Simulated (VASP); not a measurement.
# LiTa3O4 (Pmm2) in VASP: further runs

LiTa3O4 is run at these levels: PBE; tasks: relaxation of cell and atoms, single point.

Program: VASP 6.6.1. These are calculated values, not measurements. Logs are shortened: lines on timing, memory, paths and dates and some standing lists are left out, and cuts for length are marked.

### Step 1. The cell of the first run

The structure is orthorhombic, space group Pmm2 (No. 25). The conventional cell has a = 2.880 Å, b = 2.899 Å, c = 10.877 Å, α = 90.00°, β = 90.00°, γ = 90.00°. Li (site symmetry mm2) has 5 O at 1.95 to 2.22 Å within 2.6 Å. Ta (site symmetry mm2) has 5 O at 2.24 to 2.57 Å and 6 Ta at 2.82 to 2.90 Å within 3.0 Å. Within 3.0 Å of Ta (site symmetry mm2) lie 4 O at 2.24 Å and 6 Ta at 2.82 to 2.90 Å. Ta (site symmetry mm2) has 7 O at 2.09 to 2.31 Å and 2 Li at 2.78 Å and 4 Ta at 2.88 to 2.90 Å within 2.9 Å. O (site symmetry mm2) has 1 Li at 1.95 Å and 4 Ta at 2.24 Å within 2.6 Å. O (site symmetry mm2) has 5 Ta at 2.14 to 2.57 Å and 10 O at 2.60 to 2.90 Å within 2.9 Å. O (site symmetry mm2) has 2 Ta at 2.09 Å and 4 Li at 2.22 Å and 6 O at 2.60 to 2.90 Å within 2.9 Å. O (site symmetry mm2) has 5 Ta at 2.24 to 2.31 Å and 8 O at 2.63 to 2.90 Å within 3.0 Å.

The cell was generated, and may not be a known phase.

### Step 2. Relaxation of cell and atoms, PBE

Contents of INCAR:

```
SYSTEM = LiTa3O4
PREC = Accurate ; ENCUT = 600
EDIFF = 1E-6 ; ISMEAR = 0
SIGMA = 0.1 ; LREAL = .False.
LASPH = .True. ; NELM = 60
ALGO = Normal ; ISIF = 3
LWAVE = .False. ; LCHARG = .False.
GGA = PE ; IBRION = 2
NSW = 100 ; EDIFFG = -0.01
```

Contents of KPOINTS:

```
Automatic mesh
0
Gamma
  10 10 4
  0 0 0
```

Contents of POSCAR:

```
LiTa3O4
1.0
    2.8795223415      0.0000000000      0.0000000000
    0.0000000000      2.8986492431      0.0000000000
    0.0000000000      0.0000000000     10.8771335608
Li Ta O
1 3 4
Direct
    0.0000000000      0.0000000000      0.8655831162
    0.5000000000      0.0000000000      0.3798673241
    0.5000000000      0.5000000000      0.6019635876
    0.0000000000      0.5000000000      0.0831625290
    0.0000000000      0.0000000000      0.6867254658
    0.5000000000      0.0000000000      0.1431830997
    0.5000000000      0.5000000000      0.9443693798
    0.0000000000      0.5000000000      0.2951454280
```

Potentials or basis: VASP PAW PBE potentials, release 64 (Li_sv, Ta_pv, O).

Run with:

```
$ cat potpaw_PBE.64/Li_sv/POTCAR potpaw_PBE.64/Ta_pv/POTCAR potpaw_PBE.64/O/POTCAR > POTCAR
$ mpirun -np 1 vasp_std > vasp.out
```

OUTCAR:

```text
SYSTEM = LiTa3O4
   PREC = Accurate
   ENCUT = 600
   EDIFF = 1E-6
   ISMEAR = 0
   LREAL = .False.
   LASPH = .True.
   NELM = 60
   ISIF = 3
   GGA = PE
   IBRION = 2
   NSW = 100
   EDIFFG = -0.01

 ion  position               nearest neighbor table
   1  0.000  0.000  0.866-   5 1.95   7 2.22   7 2.22   7 2.22   7 2.22   4 2.78   4 2.78
   2  0.500  0.000  0.380-   8 2.24   8 2.24   8 2.24   8 2.24   6 2.57   3 2.82   3 2.82
   3  0.500  0.500  0.602-   5 2.24   5 2.24   5 2.24   5 2.24   2 2.82   2 2.82
   4  0.000  0.500  0.083-   7 2.09   7 2.09   6 2.14   6 2.14   6 2.14   6 2.14   8 2.31   1 2.78
                             1 2.78
   5  0.000  0.000  0.687-   1 1.95   3 2.24   3 2.24   3 2.24   3 2.24
   6  0.500  0.000  0.143-   4 2.14   4 2.14   4 2.14   4 2.14   2 2.57
   7  0.500  0.500  0.944-   4 2.09   4 2.09   1 2.22   1 2.22   1 2.22   1 2.22
   8  0.000  0.500  0.295-   2 2.24   2 2.24   2 2.24   2 2.24   4 2.31

  LATTYP: Found a simple orthorhombic cell.
 ALAT       =     2.8795223415
 B/A-ratio  =     1.0066423869
 C/A-ratio  =     3.7774089834

  Lattice vectors:

 A1 = (   2.8795223415,   0.0000000000,   0.0000000000)
 A2 = (   0.0000000000,   2.8986492431,   0.0000000000)
 A3 = (   0.0000000000,   0.0000000000,  10.8771335608)

Analysis of symmetry for initial positions (statically):
=====================================================================
 Subroutine PRICEL returns:
 Original cell was already a primitive cell.

 Routine SETGRP: Setting up the symmetry group for a
 simple orthorhombic supercell.

 Subroutine GETGRP returns: Found  4 space group operations
 (whereof  4 operations were pure point group operations)
 out of a pool of  8 trial point group operations.

The static configuration has the point symmetry C_2v.

Analysis of symmetry for dynamics (positions and initial velocities):
=====================================================================
 Subroutine PRICEL returns:
 Original cell was already a primitive cell.

 Routine SETGRP: Setting up the symmetry group for a
 simple orthorhombic supercell.

 Subroutine GETGRP returns: Found  4 space group operations
 (whereof  4 operations were pure point group operations)
 out of a pool of  8 trial point group operations.

The dynamic configuration has the point symmetry C_2v.

 Subroutine INISYM returns: Found  4 space group operations
 (whereof  4 operations are pure point group operations),
 and found     1 'primitive' translations

----------------------------------------------------------------------------------------

                                     Primitive cell

  volume of cell :      90.7884

  direct lattice vectors                    reciprocal lattice vectors
     2.879522341  0.000000000  0.000000000     0.347279820  0.000000000  0.000000000
     0.000000000  2.898649243  0.000000000     0.000000000  0.344988274  0.000000000
     0.000000000  0.000000000 10.877133561     0.000000000  0.000000000  0.091935986

  length of vectors
     2.879522341  2.898649243 10.877133561     0.347279820  0.344988274  0.091935986

  position of ions in fractional coordinates (direct lattice)
     0.000000000  0.000000000  0.865583116
     0.500000000  0.000000000  0.379867324
     0.500000000  0.500000000  0.601963588
     0.000000000  0.500000000  0.083162529
     0.000000000  0.000000000  0.686725466
     0.500000000  0.000000000  0.143183100
     0.500000000  0.500000000  0.944369380
     0.000000000  0.500000000  0.295145428

  ion indices of the primitive-cell ions
   primitive index   ion index
                 1           1
                 2           2
                 3           3
                 4           4
                 5           5
                 6           6
                 7           7
                 8           8

----------------------------------------------------------------------------------------

 KPOINTS: Automatic mesh

Automatic generation of k-mesh.
 Grid dimensions read from file:
 generate k-points for:   10   10    4

 Generating k-lattice:

  Cartesian coordinates                     Fractional coordinates (reciprocal lattice)
     0.034727982  0.000000000  0.000000000     0.100000000  0.000000000  0.000000000
     0.000000000  0.034498827  0.000000000     0.000000000  0.100000000  0.000000000
     0.000000000  0.000000000  0.022983997     0.000000000  0.000000000  0.250000000

  Length of vectors
     0.034727982  0.034498827  0.022983997

  Shift w.r.t. Gamma in fractional coordinates (k-lattice)
     0.000000000  0.000000000  0.000000000

 Subroutine IBZKPT returns following result:
 ===========================================

 Found    108 irreducible k-points:

 Following reciprocal coordinates:
            Coordinates               Weight
  0.000000  0.000000  0.000000      1.000000
  0.100000  0.000000  0.000000      2.000000
  0.200000  0.000000  0.000000      2.000000
  0.300000  0.000000  0.000000      2.000000
  0.400000  0.000000  0.000000      2.000000
  0.500000  0.000000  0.000000      1.000000
[... 16 lines left out ...]
  0.400000  0.300000  0.000000      4.000000
  0.500000  0.300000  0.000000      2.000000
 [... further k-points ...]
   k-points           NKPTS =    108   k-points in BZ     NKDIM =    108   number of bands    NBANDS=     36
   number of dos      NEDOS =    301   number of ions     NIONS =      8
   total plane-waves  NPLWV =  51840
   dimension x,y,z NGX =    24 NGY =   24 NGZ =   90
   dimension x,y,z NGXF=    48 NGYF=   48 NGZF=  180
   ions per type =               1   3   4
   NGX,Y,Z   is equivalent  to a cutoff of  13.86, 13.76, 13.76 a.u.
   NGXF,Y,Z  is equivalent  to a cutoff of  27.71, 27.53, 27.51 a.u.
 SYSTEM =  LiTa3O4
   PREC   = accura    normal or accurate (medium, high low for compatibility)
   ISTART =      0    job   : 0-new  1-cont  2-samecut
   ICHARG =      2    charge: 1-file 2-atom 10-const
   ISPIN  =      1    spin polarized calculation?
   LNONCOLLINEAR =      F non collinear calculations
   LSORBIT =      F    spin-orbit coupling
   LASPH  =      T    aspherical Exc in radial PAW
   ENCUT  =  600.0 eV  44.10 Ry    6.64 a.u.   5.75  5.79 21.72*2*pi/ulx,y,z
   NELM   =     60;   NELMIN=  2; NELMDL= -5     # of ELM steps
   EDIFF  = 0.1E-05   stopping-criterion for ELM
   LREAL  =      F    real-space projection
   EDIFFG = -.1E-01   stopping-criterion for IOM
   NSW    =    100    number of steps for IOM
   IBRION =      2    ionic relax: 0-MD 1-quasi-New 2-CG
   NFREE  =      1    steps in history (QN), initial steepest desc. (CG)
   ISIF   =      3    stress and relaxation
   ISYM   =      2    0-nonsym 1-usesym 2-fastsym
   POTIM  = 0.5000    time-step for ionic-motion
   TEBEG  =    0.0;   TEEND  =   0.0 temperature during run
   PSTRESS=    0.0 pullay stress
   NELECT =      60.0000    total number of electrons
   NUPDOWN=      -1.0000    fix difference up-down
   EMIN   =  10.00;   EMAX   =-10.00  energy-range for DOS
   EFERMI =   0.00;   METHOD = LEGACY
   ISMEAR =     0;   SIGMA  =   0.10  broadening in eV -4-tet -1-fermi 0-gaus
   EFERMI_NEDOS =   21; number of points for ismear=-14 and -15
   IALGO  =     38    algorithm
   IMIX   =      4    mixing-type and parameters
     AMIX     =   0.40;   BMIX     =  1.00
     AMIX_MAG =   1.60;   BMIX_MAG =  1.00
  volume/ion in A,a.u.               =      11.35        76.58
  Fermi-wavevector in a.u.,A,eV,Ry     =   1.425985  2.694722 27.666551  2.033434
  Thomas-Fermi vector in A             =   2.546311
   LORBIT       =      0    0 simple, 1 ext, 2 COOP (PROOUT), +10 PAW based schemes
   GGA     = PE    functional components
   LHFCALC =     F    Hartree Fock is set to
   AEXX    =    0.0000 exact exchange contribution
   IVDW    =     0    specifies the selected vdW correction
   LEPSILON=     F    determine dielectric tensor
   LRPA    =     F    only Hartree local field effects (RPA)
 conjugate gradient relaxation of ions
 non-spin polarized calculation
 Gauss-broadening in eV      SIGMA  =   0.10
  energy-cutoff  :      600.00
  volume of cell :       90.79
 maximum number of plane-waves:      3056
 NGX is ok and might be reduce to    24

--------------------------------------- Ionic step        1  -------------------------------------------

 number of electron      59.9999984 magnetization

 Free energy of the ion-electron system (eV)
  ---------------------------------------------------
  ext. energy  EPLUGINS =         0.00000000
  ---------------------------------------------------
  free energy    TOTEN  =       -71.63577643 eV

  energy without entropy =      -71.62052770  energy(sigma->0) =      -71.62815207

------------------------ aborting loop because EDIFF is reached ----------------------------------------

  FORCE on cell =-STRESS in cart. coord.  units (eV):
  Direction    XX          YY          ZZ          XY          YZ          ZX
  --------------------------------------------------------------------------------------
  -------------------------------------------------------------------------------------
  Total       -0.4878194      0.5728806      0.2061380      0.0000000      0.0000000      0.0000000
  in kB       -8.6087291     10.1098363      3.6377938      0.0000000      0.0000000      0.0000000
  external PRESSURE =       1.7129670 kB  Pullay stress =       0.0000000 kB
[... 107 lines left out ...]
  FREE ENERGIE OF THE ION-ELECTRON SYSTEM (eV)
  ---------------------------------------------------
  free  energy   TOTEN  =       -71.6411425649 eV

  energy  without entropy=      -71.6278414503  energy(sigma->0) =      -71.63449201

[... ionic steps 4 to 13 ...]

--------------------------------------- Ionic step       14  -------------------------------------------

 number of electron      59.9999991 magnetization

------------------------ aborting loop because EDIFF is reached ----------------------------------------
[... 79 lines left out ...]
--------------------------------------- Ionic step       16  -------------------------------------------

 number of electron      59.9999991 magnetization

 Free energy of the ion-electron system (eV)
  ---------------------------------------------------
  ext. energy  EPLUGINS =         0.00000000
  ---------------------------------------------------
  free energy    TOTEN  =       -71.64404853 eV

  energy without entropy =      -71.63319210  energy(sigma->0) =      -71.63862032

 E-fermi :   6.4647     XC(G=0): -11.9372

 val. band max:        6.4453856097   @ k =   0.3000   0.5000   0.5000
 cond. band min:       6.4791998036   @ k =   0.4000   0.5000   0.5000
 fundamental gap:      0.0338141939
 Fermi energy:         6.4646742199

 k-point     1 :       0.0000    0.0000    0.0000
  band No.  band energies     occupation
      1     -39.5872      2.00000
      2     -29.7825      2.00000
      3     -29.3142      2.00000
      4     -29.1815      2.00000
      5     -29.0752      2.00000
      6     -28.5900      2.00000
[... 925 lines left out ...]
     35       9.9418      0.00000
     36      10.1040      0.00000

 [... further k-points ...]
[... 5 lines left out ...]
  --------------------------------------------------------------------------------------
  -------------------------------------------------------------------------------------
  Total        0.0120908      0.0149106      0.0220851      0.0000000      0.0000000      0.0000000
  in kB        0.2133848      0.2631509      0.3897687      0.0000000      0.0000000      0.0000000
  external PRESSURE =       0.2887681 kB  Pullay stress =       0.0000000 kB
[... 23 lines left out ...]
  FREE ENERGIE OF THE ION-ELECTRON SYSTEM (eV)
  ---------------------------------------------------
  free  energy   TOTEN  =       -71.6440485341 eV

  energy  without entropy=      -71.6331921017  energy(sigma->0) =      -71.63862032

 reached required accuracy - stopping structural energy minimisation
```

It took 22 min on 1 thread of Intel Xeon 6975P-C (Granite Rapids), shared host; peak memory 0.49 GiB.

What came out:

| Item | Value |
| --- | --- |
| Free energy | -71.6440 eV |
| Energy gained by relaxing | 1.0 meV/atom |
| Ionic steps | 16 |
| Pressure after relaxing | 0.0 GPa |
| Largest force after relaxing | 0.006 eV/Å |
| Band gap on the k mesh | zero (bands 30 and 31 overlap by 0.72 eV) |

Forces in eV/Å, atoms in the order of the input:
```
Li   0.000  0.000 -0.002
Ta   0.000  0.000  0.003
Ta   0.000  0.000  0.000
Ta   0.000  0.000  0.002
O    0.000  0.000  0.000
O    0.000  0.000  0.004
O    0.000  0.000 -0.006
O    0.000  0.000  0.000
```

Step by step:
```csv
step,energy change (eV),largest force (eV/Å),pressure (GPa),volume (Å³)
1,0.0000,0.2693,0.17,90.79
2,-0.0053,0.1225,-0.43,90.95
3,-0.0054,0.1155,-0.40,90.94
4,-0.0067,0.0729,0.47,90.63
5,-0.0069,0.0752,0.24,90.71
6,-0.0075,0.0640,-0.07,90.85
7,-0.0076,0.0586,-0.20,90.92
8,-0.0080,0.0332,-0.08,90.89
9,-0.0080,0.0441,-0.01,90.87
10,-0.0081,0.0277,0.00,90.85
11,-0.0082,0.0335,0.02,90.83
12,-0.0082,0.0198,-0.02,90.84
13,-0.0082,0.0107,-0.06,90.84
14,-0.0083,0.0142,0.04,90.79
15,-0.0083,0.0147,0.04,90.79
16,-0.0083,0.0062,0.03,90.78
```

Final structure:
```cif
data_structure
_symmetry_space_group_name_H-M 'P 1'
_symmetry_Int_Tables_number 1
_cell_length_a 2.8621
_cell_length_b 2.9132
_cell_length_c 10.8879
_cell_angle_alpha 90.000
_cell_angle_beta 90.000
_cell_angle_gamma 90.000
_cell_volume 90.78
loop_
_atom_site_label
_atom_site_type_symbol
_atom_site_fract_x
_atom_site_fract_y
_atom_site_fract_z
_atom_site_occupancy
Li1 Li 0.00000 0.00000 0.86643 1
Ta1 Ta 0.50000 0.00000 0.38124 1
Ta2 Ta 0.50000 0.50000 0.60250 1
Ta3 Ta 0.00000 0.50000 0.08365 1
O1 O 0.00000 0.00000 0.68687 1
O2 O 0.50000 0.00000 0.14095 1
O3 O 0.50000 0.50000 0.94247 1
O4 O 0.00000 0.50000 0.29588 1
```

Caveat: the cutoff is under 1.25 times the usual one of these potentials, so pressure, stress and relaxed cells hold a basis-set (Pulay) error; spin-orbit coupling is left out, which moves the levels of the heavy elements.

### Step 3. Single point, PBE

Contents of INCAR:

```
PREC = Accurate ; ENCUT = 520
EDIFF = 1E-6 ; ISMEAR = 0
SIGMA = 0.1 ; LREAL = False
LASPH = True ; NELM = 60
ALGO = Normal ; ISIF = 2
LWAVE = False ; LCHARG = True
GGA = PE ; LELF = True
LVHAR = True ; NBANDS = 40
```

Contents of KPOINTS:

```
regular mesh
0
Gamma
  10 10 4
```

Contents of POSCAR:

```
LiTa3O4
1.0
    2.8596072682      0.0000000000      0.0000000000
    0.0000000000      2.9121797628      0.0000000000
    0.0000000000      0.0000000000     10.8965925363
Li Ta O
1 3 4
Direct
    0.0000000000      0.0000000000      0.8663752406
    0.5000000000      0.0000000000      0.3812475775
    0.5000000000      0.5000000000      0.6025215579
    0.0000000000      0.5000000000      0.0835703063
    0.0000000000      0.0000000000      0.6868362295
    0.5000000000      0.0000000000      0.1407322257
    0.5000000000      0.5000000000      0.9427207479
    0.0000000000      0.5000000000      0.2959960448
```

Potentials or basis: VASP PAW PBE potentials, release 64 (Li_sv, Ta_pv, O).

Run with:

```
$ cat potpaw_PBE.64/Li_sv/POTCAR potpaw_PBE.64/Ta_pv/POTCAR potpaw_PBE.64/O/POTCAR > POTCAR
$ mpirun -np 1 vasp_std > vasp.out
```

Wall time 3.5 min (1 thread of AMD EPYC 9R45 (Zen 5), shared host); peak memory 0.39 GiB.

Results (log left out):

```yaml
Free_energy: -71.6331 eV
Largest_force: 0.068 eV/Å
Band_gap_on_the_k_mesh: zero (bands 30 and 31 overlap by 0.71 eV)
```

Forces in eV/Å, atoms in the order of the input:
```
Li   0.000  0.000  0.004
Ta   0.000  0.000  0.035
Ta   0.000  0.000 -0.034
Ta   0.000  0.000  0.027
O    0.000  0.000  0.015
O    0.000  0.000  0.034
O    0.000  0.000 -0.068
O    0.000  0.000 -0.013
```

Levels at points of the mesh, in eV from the Fermi level:
| k point | band 26 | band 27 | band 28 | band 29 | band 30 | band 31 | band 32 | band 33 | band 34 | band 35 |
| --- | --- | --- | --- | --- | --- | --- | --- | --- | --- | --- |
| (0.00, 0.00, 0.00) | -3.67 | -3.54 | -3.25 | -3.05 | -2.64 | 0.41 | 1.54 | 1.67 | 2.36 | 2.39 |
| (0.50, 0.00, 0.00) | -3.00 | -2.94 | -1.35 | -0.93 | 0.35 | 0.74 | 1.12 | 1.45 | 1.69 | 2.70 |
| (0.00, 0.50, 0.00) | -4.50 | -2.70 | -2.43 | -0.96 | -0.58 | 0.76 | 1.05 | 2.37 | 2.38 | 3.06 |
| (0.50, 0.50, 0.00) | -4.54 | -1.13 | -0.84 | -0.55 | -0.07 | 0.12 | 3.06 | 3.60 | 3.61 | 3.81 |
| (0.00, 0.00, 0.50) | -3.67 | -3.63 | -3.35 | -3.18 | -2.18 | 0.36 | 1.47 | 1.67 | 2.12 | 2.36 |
| (0.50, 0.00, 0.50) | -3.01 | -2.94 | -1.40 | -0.97 | 0.41 | 0.75 | 1.13 | 1.44 | 1.69 | 2.67 |
| (0.00, 0.50, 0.50) | -4.50 | -2.70 | -2.44 | -0.95 | -0.57 | 0.76 | 1.03 | 2.37 | 2.40 | 3.10 |
| (0.50, 0.50, 0.50) | -4.51 | -1.14 | -0.85 | -0.53 | -0.09 | 0.09 | 3.06 | 3.60 | 3.68 | 3.81 |

Caveat: the cutoff is under 1.25 times the usual one of these potentials, so pressure, stress and relaxed cells hold a basis-set (Pulay) error; spin-orbit coupling is left out, which moves the levels of the heavy elements.

The gap in the log of VASP goes by the Fermi energy; the results here count the filled bands.